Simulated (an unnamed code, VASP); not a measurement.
# One calculation of As, two programs

The input POSCAR:

```
As
1.0
   -1.7582508014      1.7582508014      1.7582508014
    1.7582508014     -1.7582508014      1.7582508014
    1.7582508014      1.7582508014     -1.7582508014
As
1
Direct
    0.0000000000      0.0000000000      0.0000000000
```

INCAR.step1

```
SYSTEM = As
PREC = Accurate
ENCUT = 600
ISMEAR = 0
SIGMA = 0.1
LREAL = .FALSE.
LASPH = .TRUE.
NELM = 100
GGA = PE
ALGO = Normal
EDIFF = 1E-4
LWAVE = .TRUE.
LCHARG = .FALSE.
```

File INCAR.step2:

```
SYSTEM = As
PREC = Accurate
ENCUT = 600
EDIFF = 1E-6
ISMEAR = 0
SIGMA = 0.1
LREAL = .FALSE.
LASPH = .TRUE.
NELM = 100
ALGO = Normal
ISIF = 3
LWAVE = .FALSE.
LCHARG = .FALSE.
METAGGA = R2SCAN
LMIXTAU = .TRUE.
IBRION = 2
NSW = 90
EDIFFG = -0.04
ISTART = 1
```

KPOINTS

```
Automatic mesh
0
G
  8 8 8
  0 0 0
```

Input for the unnamed code:

```yaml
crystal:
  lattice:
    - [-1.7582508014, 1.7582508014, 1.7582508014]
    - [1.7582508014, -1.7582508014, 1.7582508014]
    - [1.7582508014, 1.7582508014, -1.7582508014]
  atoms:
    - { symbol: As, position: [0.0, 0.0, 0.0] }
basis:
  ecutwfc: 500
kpoints:
  mp_grid: { grid: [8, 8, 8] }
hamiltonian:
  xc: r2scan
scf:
  occupations: { method: gaussian, width: 0.1 }
  lower_state_search: "off"
output:
  forces: true
  stress: true
  eigenvalues: true
relax:
  adjacent_minimum: "off"
  f_tol: 0.04
  max_steps: 70
  cell: { stress_tol: 0.4 }
```

Alike in both runs: task relaxation of cell and atoms; functional r2SCAN; k mesh 8 × 8 × 8; occupations gaussian, width 0.1 eV; no spin polarisation.

|  | VASP | unnamed code |
| --- | --- | --- |
| version | VASP 6.6.1 | unnamed code |
| potentials or method | VASP PAW PBE potentials, release 64 (As) | scalar-relativistic, plane waves, PAW |
| plane-wave cutoff (eV) | 600 | 500 |
| valence electrons in the cell | 5 | 15 |

```csv
,VASP,unnamed code,unnamed code less VASP
"gap on the k mesh at the Fermi level, each at its own relaxed structure (eV)",none,none,-
relaxed volume (Å³/atom),18.69,18.71,+0.030
relaxed length of the cell vector where the two differ most in proportion (Å),2.895,2.897,+0.0015
```

VASP's potentials were made for PBE, not for r2SCAN. A gap of «none» marks a metal or a gap that the smearing closes. VASP's potentials hold 5 valence electrons a cell and the unnamed code's 15, so a difference there can come from the potentials and not from the codes.
